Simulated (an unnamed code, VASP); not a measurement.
# Ag: VASP beside the unnamed code

The input INCAR:

```
ALGO = Normal ; EDIFF = 1E-8
ENCUT = 520 ; GGA = PE
ISIF = 2 ; ISMEAR = -1
LASPH = T ; LCHARG = F
LEFG = T ; LREAL = F
LWAVE = F ; NBANDS = 18
NELM = 100 ; PREC = Accurate
SIGMA = 0.05
```

The input KPOINTS:

```
k-points
0
Gamma
  14 14 8
```

File POSCAR:

```
Ag
1.0
    2.8730994975      0.0000000000      0.0000000000
   -1.4365497487      2.4881771524      0.0000000000
    0.0000000000      0.0000000000      4.9816000000
Ag
2
Direct
    0.3333333333      0.6666666667      0.2500000000
    0.6666666667      0.3333333333      0.7500000000
```

Input for the unnamed code:

```yaml
crystal:
  lattice:
    - [2.8730994975, 0.0, 0.0]
    - [-1.4365497487, 2.4881771524, 0.0]
    - [0.0, 0.0, 4.9816]
  atoms:
    - { symbol: Ag, position: [0.3333333333, 0.6666666667, 0.25] }
    - { symbol: Ag, position: [0.6666666667, 0.3333333333, 0.75] }
kpoints:
  mp_grid: { grid: [14, 14, 8] }
scf:
  occupations: { method: fermi_dirac, width: 0.05 }
hamiltonian:
  xc: pbe
  pseudopotentials: { kind: paw }
output:
  forces: true
  stress: true
  eigenvalues: true
  efg: { contact_densities: true }
```

Change from the starting cell: z stretched by +4 % at fixed volume, PAW files.

Alike in both runs: task electric field gradients; functional PBE; k mesh 14 × 14 × 8; occupations fermi-dirac, width 0.05 eV; no spin polarisation.

|  | VASP | unnamed code |
| --- | --- | --- |
| version | VASP 6.6.1 | unnamed code |
| potentials or method | VASP PAW PBE potentials, release 64 (Ag) | PAW with the unnamed code's default frozen-core files, scalar-relativistic |
| plane-wave cutoff (eV) | 520 | 420 |
| valence electrons in the cell | 22 | 38 |

VASP gave:

| Quantity | Value |
| --- | --- |
| pressure (GPa) | 0.8 |
| traceless stress, the component that is largest in VASP (GPa) | -3.27 |
| size of Vzz on the site where it differs most (V/Å²) | 8.2 |

Problem. Which values does the unnamed code return?

Solution. Pressure (GPa): 0.9; traceless stress, the component that is largest in VASP (GPa): -3.29; size of Vzz on the site where it differs most (V/Å²): 2.6.

VASP's potentials hold 22 valence electrons a cell and the unnamed code's 38, so a difference there can come from the potentials and not from the codes.

Time and hardware:

|  | VASP | unnamed code |
| --- | --- | --- |
| wall time | not given | 2.4 s |
| run on | 1 core | 1 thread |
| processor | Intel Xeon 6975P-C (Granite Rapids) | Intel Xeon 6975P-C (Granite Rapids) |
| launch command | `mpirun -np 1 vasp_std > vasp.out` | `dft run input.yaml --threads 1 --pin off --max-ram 2048MiB --backend cpu --events-out ev --progress --plain --runs-dir out` |

Each time is that of a single run on a host shared with other jobs, which can slow it. A time includes anything else that the run computed. The unnamed code was a development build.
